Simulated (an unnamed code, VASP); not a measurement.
**Mn3Sn: VASP beside the unnamed code**

```
CELL_PARAMETERS angstrom
5.46677 0.00000 0.00000
-2.73338 4.73436 0.00000
0.00000 0.00000 4.15226
ATOMIC_POSITIONS crystal
Mn 0.85367 0.70733 0.25000
Mn 0.14633 0.85367 0.75000
Mn 0.29267 0.14633 0.25000
Mn 0.14633 0.29267 0.75000
Mn 0.85367 0.14633 0.25000
Mn 0.70733 0.85367 0.75000
Sn 0.33333 0.66667 0.25000
Sn 0.66667 0.33333 0.75000
```

Alike in both runs: functional PBE; k mesh 8 × 8 × 8; occupations gaussian, width 0.05 eV; no spin polarisation.

The unnamed code relaxed the structure, and its values are those at the end. VASP's run is a single point on that final structure, the one shown.

|  | VASP | unnamed code |
| --- | --- | --- |
| version | VASP 6.6.1 | unnamed code |
| potentials or method | VASP PAW PBE potentials, release 64 (Mn_pv, Sn_d) | scalar-relativistic, plane waves, PAW |
| plane-wave cutoff (eV) | 500 | 420 |
| valence electrons in the cell | 106 | 118 |

```csv
,VASP,unnamed code,unnamed code less VASP
gap on the k mesh at the Fermi level (eV),none,none,-
pressure (GPa),0.0,0.0,+0.04
```

A gap of «none» marks a metal or a gap that the smearing closes. With one functional, cell and mesh, what is left measures potentials, basis and numerics. VASP's potentials hold 106 valence electrons a cell and the unnamed code's 118, so a difference there can come from the potentials and not from the codes.

Cost of the runs:

- unnamed code: 167 s of wall time on 2 threads of an Arm Neoverse V1, started by `dft run input.yaml --threads 2 --pin off --max-ram 5120MiB --backend cpu --events-out ev --progress --plain --runs-dir out`.

Each run was timed once on a host shared with other jobs, which can slow it. The unnamed code's time covers its whole relaxation, of 9 steps. The unnamed code was a development build. These times show the scale of the cost.
